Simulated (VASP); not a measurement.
# MgO (P2_1) in VASP: single point with HSE06

Aim: the single point of MgO with HSE06.

All numbers are computed with VASP 6.6.1; they aren't measurements. Logs are shortened: lines on timing, memory, paths and dates and some standing lists are left out, and cuts for length are marked.

### 1 The cell of the first run

The typed cell holds 4 atoms: a = 3.288 Å, b = 3.295 Å, c = 5.034 Å, α = 90.00°, β = 90.00°, γ = 120.21°.

### 2 Single point, HSE06 (shear xy strain -0.5%)

Input file POSCAR:

```
MgO
1.0
    3.2882171726     -0.0082205429      0.0000000000
   -1.6512277853      2.8517898761      0.0000000000
    0.0000000000      0.0000000000      5.0343664182
Mg O
2 2
Direct
    0.3337651203      0.6666676431     -0.0098710909
    0.6662348797      0.3333323569      0.4901289091
    0.3342192803      0.6666738083      0.3848710909
    0.6657807197      0.3333261917      0.8848710909
```

Input file INCAR.step1:

```
  PREC = Accurate
  ENCUT = 520
  EDIFF = 1E-5
  ISMEAR = 0
  SIGMA = 0.01
  LREAL = F
  LASPH = T
  NELM = 60
  ALGO = Normal
  ISIF = 2
  LWAVE = T
  LCHARG = F
  NBANDS = 16
  GGA = PE
  KPAR = 4
```

Input file INCAR.step2:

```
  PREC = Accurate
  ENCUT = 520
  EDIFF = 1E-7
  ISMEAR = 0
  SIGMA = 0.01
  LREAL = F
  LASPH = T
  NELM = 60
  ALGO = Normal
  ISIF = 2
  LWAVE = F
  LCHARG = F
  GGA = PE
  LHFCALC = T
  HFSCREEN = 0.2079
  PRECFOCK = Normal
  NBANDS = 16
  ISTART = 1
  KPAR = 4
```

Input file KPOINTS:

```
regular mesh
0
Gamma
  6 6 4
```

Potentials or basis: VASP PAW PBE potentials, release 64 (Mg, O).

Started as:

```bash
$ cat potpaw_PBE.64/Mg/POTCAR potpaw_PBE.64/O/POTCAR > POTCAR
$ cp INCAR.step1 INCAR
$ mpirun -np 4 vasp_std > vasp.out
$ cp INCAR.step2 INCAR
$ mpirun -np 4 vasp_std > vasp.out
```

OUTCAR:

```text
PREC = Accurate
   ENCUT = 520
   EDIFF = 1E-7
   ISMEAR = 0
   LREAL = F
   LASPH = T
   NELM = 60
   ISIF = 2
   GGA = PE
   LHFCALC = T
   HFSCREEN = 0.2079
   PRECFOCK = Normal
   ISTART = 1

 ion  position               nearest neighbor table
   1  0.334  0.667  0.990-   4 1.97   4 1.97   4 1.97   3 1.99   2 3.15   2 3.15   2 3.15   2 3.15
                             2 3.15   2 3.15
   2  0.666  0.333  0.490-   3 1.97   3 1.97   3 1.97   4 1.99   1 3.15   1 3.15   1 3.15   1 3.15
                             1 3.15   1 3.15
   3  0.334  0.667  0.385-   2 1.97   2 1.97   2 1.97   1 1.99
   4  0.666  0.333  0.885-   1 1.97   1 1.97   1 1.97   2 1.99

  LATTYP: Found a simple monoclinic cell.
 ALAT       =     3.2811005481
 B/A-ratio  =     1.5343529844
 C/A-ratio  =     1.0021721066
 COS(beta)  =    -0.4967465479

  Lattice vectors:

 A1 = (   1.6369893873,   2.8435693332,   0.0000000000)
 A2 = (   0.0000000000,   0.0000000000,  -5.0343664182)
 A3 = (  -3.2882171726,   0.0082205429,   0.0000000000)

Analysis of symmetry for initial positions (statically):
=====================================================================
 Subroutine PRICEL returns:
 Original cell was already a primitive cell.

 Routine SETGRP: Setting up the symmetry group for a
 simple monoclinic supercell.

 Subroutine GETGRP returns: Found  2 space group operations
 (whereof  1 operations were pure point group operations)
 out of a pool of  4 trial point group operations.

The static configuration has the point symmetry C_1 .
 The point group associated with its full space group is C_2 .

Analysis of symmetry for dynamics (positions and initial velocities):
=====================================================================
 Subroutine PRICEL returns:
 Original cell was already a primitive cell.

 Routine SETGRP: Setting up the symmetry group for a
 simple monoclinic supercell.

 Subroutine GETGRP returns: Found  2 space group operations
 (whereof  1 operations were pure point group operations)
 out of a pool of  4 trial point group operations.

The dynamic configuration has the point symmetry C_1 .
 The point group associated with its full space group is C_2 .

 Subroutine INISYM returns: Found  2 space group operations
 (whereof  1 operations are pure point group operations),
 and found     1 'primitive' translations

----------------------------------------------------------------------------------------

                                     Primitive cell

  volume of cell :      47.1405

  direct lattice vectors                    reciprocal lattice vectors
     3.288217173 -0.008220543  0.000000000     0.304557024  0.176342943  0.000000000
    -1.651227785  2.851789876  0.000000000     0.000877913  0.351165296  0.000000000
     0.000000000  0.000000000  5.034366418     0.000000000  0.000000000  0.198634727

  length of vectors
     3.288227448  3.295338935  5.034366418     0.351925864  0.351166393  0.198634727

  position of ions in fractional coordinates (direct lattice)
     0.333765120  0.666667643  0.990128909
     0.666234880  0.333332357  0.490128909
     0.334219280  0.666673808  0.384871091
     0.665780720  0.333326192  0.884871091

  ion indices of the primitive-cell ions
   primitive index   ion index
                 1           1
                 2           2
                 3           3
                 4           4

----------------------------------------------------------------------------------------

 KPOINTS: regular mesh

Automatic generation of k-mesh.
 Grid dimensions read from file:
 generate k-points for:    6    6    4

 Generating k-lattice:

  Cartesian coordinates                     Fractional coordinates (reciprocal lattice)
     0.050759504  0.029390490  0.000000000     0.166666667 -0.000000000  0.000000000
     0.000146319  0.058527549  0.000000000     0.000000000  0.166666667  0.000000000
     0.000000000  0.000000000  0.049658682     0.000000000  0.000000000  0.250000000

  Length of vectors
     0.058654311  0.058527732  0.049658682

  Shift w.r.t. Gamma in fractional coordinates (k-lattice)
     0.000000000  0.000000000  0.000000000

 Subroutine IBZKPT returns following result:
 ===========================================

 Found     60 irreducible k-points:

 Following reciprocal coordinates:
            Coordinates               Weight
  0.000000  0.000000  0.000000      1.000000
  0.166667 -0.000000  0.000000      2.000000
  0.333333 -0.000000  0.000000      2.000000
  0.500000  0.000000  0.000000      1.000000
 -0.000000  0.166667  0.000000      2.000000
  0.166667  0.166667  0.000000      2.000000
[... 16 lines left out ...]
  0.333333 -0.000000  0.250000      4.000000
  0.500000  0.000000  0.250000      2.000000
 [... further k-points ...]
   k-points           NKPTS =     60   k-points in BZ     NKDIM =    144   number of bands    NBANDS=     16
   number of dos      NEDOS =    301   number of ions     NIONS =      4
   total plane-waves  NPLWV =  26880
   dimension x,y,z NGX =    24 NGY =   28 NGZ =   40
   dimension x,y,z NGXF=    48 NGYF=   56 NGZF=   80
   ions per type =               2   2
   NGX,Y,Z   is equivalent  to a cutoff of  12.13, 14.13, 13.21 a.u.
   NGXF,Y,Z  is equivalent  to a cutoff of  24.27, 28.25, 26.42 a.u.
 SYSTEM =  unknown system
   PREC   = accura    normal or accurate (medium, high low for compatibility)
   ISTART =      1    job   : 0-new  1-cont  2-samecut
   ICHARG =      0    charge: 1-file 2-atom 10-const
   ISPIN  =      1    spin polarized calculation?
   LNONCOLLINEAR =      F non collinear calculations
   LSORBIT =      F    spin-orbit coupling
   LASPH  =      T    aspherical Exc in radial PAW
   ENCUT  =  520.0 eV  38.22 Ry    6.18 a.u.   6.11  6.13  9.36*2*pi/ulx,y,z
   NELM   =     60;   NELMIN=  2; NELMDL=  0     # of ELM steps
   EDIFF  = 0.1E-06   stopping-criterion for ELM
   LREAL  =      F    real-space projection
   EDIFFG = 0.1E-05   stopping-criterion for IOM
   NSW    =      0    number of steps for IOM
   IBRION =     -1    ionic relax: 0-MD 1-quasi-New 2-CG
   NFREE  =      0    steps in history (QN), initial steepest desc. (CG)
   ISIF   =      2    stress and relaxation
   ISYM   =      3    0-nonsym 1-usesym 2-fastsym
   POTIM  = 0.5000    time-step for ionic-motion
   TEBEG  =    0.0;   TEEND  =   0.0 temperature during run
   PSTRESS=    0.0 pullay stress
   NELECT =      16.0000    total number of electrons
   NUPDOWN=      -1.0000    fix difference up-down
   EMIN   =  10.00;   EMAX   =-10.00  energy-range for DOS
   EFERMI =   0.00;   METHOD = LEGACY
   ISMEAR =     0;   SIGMA  =   0.01  broadening in eV -4-tet -1-fermi 0-gaus
   EFERMI_NEDOS =   21; number of points for ismear=-14 and -15
   IALGO  =     38    algorithm
   IMIX   =      1    mixing-type and parameters
     AMIX     =   0.40;   BMIX     =  1.00
     AMIX_MAG =   1.60;   BMIX_MAG =  1.00
  volume/ion in A,a.u.               =      11.79        79.53
  Fermi-wavevector in a.u.,A,eV,Ry     =   1.141958  2.157988 17.742933  1.304069
  Thomas-Fermi vector in A             =   2.278657
   LORBIT       =      0    0 simple, 1 ext, 2 COOP (PROOUT), +10 PAW based schemes
   GGA     = PE    functional components
   LHFCALC =     T    Hartree Fock is set to
   PRECFOCK=normal    Normal, Fast or Accurate (Low or Medium for compatibility)
   ENCUT4O =  -1.0   cutoff for four orbital integrals eV
   NKREDX  =     1    reduce k-point grid by
   NKREDY  =     1    reduce k-point grid by
   NKREDZ  =     1    reduce k-point grid by
   AEXX    =    0.2500 exact exchange contribution
   HFSCREEN=    0.2079 screening length (either q_TF or 0.3 A-1)
   HFSCREENC=   0.2079 screening length for correlation (either q_TF or 0.3 A-1)
   ENCUTFOCK=  -1.0 apply spherical cutoff to Coloumb kernel
   IVDW    =     0    specifies the selected vdW correction
   LEPSILON=     F    determine dielectric tensor
   LRPA    =     F    only Hartree local field effects (RPA)
 non-spin polarized calculation
 Gauss-broadening in eV      SIGMA  =   0.01
  energy-cutoff  :      520.00
  volume of cell :       47.14
 maximum number of plane-waves:      1284
  NGX = 20; NGY = 20; NGZ = 30

 number of electron      16.0000002 magnetization

 Free energy of the ion-electron system (eV)
  ---------------------------------------------------
  ext. energy  EPLUGINS =         0.00000000
  ---------------------------------------------------
  free energy    TOTEN  =       -28.02962041 eV

  energy without entropy =      -28.02962041  energy(sigma->0) =      -28.02962041

 E-fermi :  -0.0837     XC(G=0):  -8.0345

 val. band max:       -0.1258321388   @ k =   0.0000   0.0000   0.0000
 cond. band min:       5.0034281862   @ k =   0.0000   0.0000   0.0000
 fundamental gap:      5.1292603250
 Fermi energy:        -0.0836836913

 k-point     1 :       0.0000    0.0000    0.0000
  band No.  band energies     occupation
      1     -17.8389      2.00000
      2     -17.0124      2.00000
      3      -3.5863      2.00000
      4      -0.8836      2.00000
      5      -0.8569      2.00000
      6      -0.5282      2.00000
[... 8 lines left out ...]
     15      18.5021      0.00000
     16      18.5647      0.00000

 k-point     2 :       0.1667   -0.0000    0.0000
  band No.  band energies     occupation
      1     -17.6960      2.00000
      2     -16.9633      2.00000
      3      -3.3003      2.00000
      4      -1.5566      2.00000
      5      -1.1875      2.00000
      6      -1.0582      2.00000
[... 8 lines left out ...]
     15      17.6134      0.00000
     16      17.8044      0.00000

 k-point     3 :       0.3333   -0.0000    0.0000
  band No.  band energies     occupation
      1     -17.3687      2.00000
      2     -16.8920      2.00000
      3      -2.8382      2.00000
      4      -2.5554      2.00000
      5      -2.0498      2.00000
      6      -1.3408      2.00000
[... 8 lines left out ...]
     15      16.4697      0.00000
     16      17.7359      0.00000

 k-point     4 :       0.5000    0.0000    0.0000
  band No.  band energies     occupation
      1     -17.1530      2.00000
      2     -16.9006      2.00000
      3      -3.3594      2.00000
      4      -2.4382      2.00000
      5      -1.9546      2.00000
      6      -1.4645      2.00000
[... 8 lines left out ...]
     15      16.1907      0.00000
     16      18.1565      0.00000

 k-point     5 :      -0.0000    0.1667    0.0000
  band No.  band energies     occupation
      1     -17.6967      2.00000
      2     -16.9639      2.00000
      3      -3.3014      2.00000
      4      -1.5647      2.00000
      5      -1.1945      2.00000
      6      -1.0442      2.00000
[... 8 lines left out ...]
     15      17.5856      0.00000
     16      17.8495      0.00000

 k-point     6 :       0.1667    0.1667    0.0000
  band No.  band energies     occupation
      1     -17.4594      2.00000
      2     -16.9039      2.00000
      3      -2.7932      2.00000
      4      -2.3569      2.00000
      5      -1.9789      2.00000
      6      -1.1882      2.00000
[... 8 lines left out ...]
     15      16.5110      0.00000
     16      17.9020      0.00000
[... 267 lines left out ...]
 k-point    21 :       0.0000    0.0000    0.2500
  band No.  band energies     occupation
      1     -17.7254      2.00000
      2     -17.1417      2.00000
      3      -3.2156      2.00000
      4      -0.8813      2.00000
      5      -0.8335      2.00000
      6      -0.8081      2.00000
[... 8 lines left out ...]
     15      17.5493      0.00000
     16      17.6269      0.00000

 k-point    22 :       0.1667   -0.0000    0.2500
  band No.  band energies     occupation
      1     -17.5937      2.00000
      2     -17.0760      2.00000
      3      -3.0605      2.00000
      4      -1.6941      2.00000
      5      -1.2414      2.00000
      6      -0.9860      2.00000
[... 8 lines left out ...]
     15      17.4248      0.00000
     16      17.4797      0.00000

 k-point    23 :       0.3333   -0.0000    0.2500
  band No.  band energies     occupation
      1     -17.2984      2.00000
      2     -16.9611      2.00000
      3      -3.1113      2.00000
      4      -2.6351      2.00000
      5      -1.6862      2.00000
      6      -1.2417      2.00000
[... 8 lines left out ...]
     15      16.4994      0.00000
     16      17.5969      0.00000

 k-point    24 :       0.5000    0.0000    0.2500
  band No.  band energies     occupation
      1     -17.1124      2.00000
      2     -16.9336      2.00000
      3      -3.4865      2.00000
      4      -2.8867      2.00000
      5      -1.5237      2.00000
      6      -1.3560      2.00000
[... 8 lines left out ...]
     15      16.2048      0.00000
     16      17.8897      0.00000

 [... further k-points ...]

------------------------ aborting loop because EDIFF is reached ----------------------------------------

  FORCE on cell =-STRESS in cart. coord.  units (eV):
  Direction    XX          YY          ZZ          XY          YZ          ZX
  --------------------------------------------------------------------------------------
  -------------------------------------------------------------------------------------
  Total       -0.0369012     -0.0352286      0.0027007      0.0723807      0.0000000      0.0000000
  in kB       -1.2541728     -1.1973259      0.0917894      2.4600247      0.0000000      0.0000000
  external PRESSURE =      -0.7865698 kB  Pullay stress =       0.0000000 kB

 VOLUME and BASIS-vectors are now :
 -----------------------------------------------------------------------------
  energy-cutoff  :      520.00
  volume of cell :       47.14
      direct lattice vectors                 reciprocal lattice vectors
     3.288217173 -0.008220543  0.000000000     0.304557024  0.176342943  0.000000000
    -1.651227785  2.851789876  0.000000000     0.000877913  0.351165296  0.000000000
     0.000000000  0.000000000  5.034366418     0.000000000  0.000000000  0.198634727

 POSITION                                       TOTAL-FORCE (eV/Angst)
 -----------------------------------------------------------------------------------
     -0.00333      1.89845      4.98467        -0.000492      0.000078      0.005876
      1.64032      0.94512      2.46749         0.000492     -0.000078      0.005876
     -0.00184      1.89847      1.93758        -0.002178     -0.000174     -0.005876
      1.63883      0.94510      4.45477         0.002178      0.000174     -0.005876
 -----------------------------------------------------------------------------------
    total drift:                                0.000000     -0.000000      0.001613

  FREE ENERGIE OF THE ION-ELECTRON SYSTEM (eV)
  ---------------------------------------------------
  free  energy   TOTEN  =       -28.0296204056 eV

  energy  without entropy=      -28.0296204056  energy(sigma->0) =      -28.02962041
```

Wall time 40 min (4 MPI ranks of Intel Xeon Platinum 8259CL at 2.50GHz (Skylake/Cascade Lake), shared host); peak memory 0.3 GiB.

Results:

- Free energy: -28.0296 eV
- Pressure: -0.1 GPa
- Largest force: 0.006 eV/Å
- Band gap on the k mesh: 5.13 eV

Forces in eV/Å, atoms in the order of the input:
```
Mg   0.000  0.000  0.006
Mg   0.000  0.000  0.006
O   -0.002  0.000 -0.006
O    0.002  0.000 -0.006
```

Caveat: the cell differs from its parent crystal (shear xy strain -0.5%); the structure was generated, so it needn't be the stable form of MgO; the PAW data sets were made with another functional, which shifts forces and pressure a little.
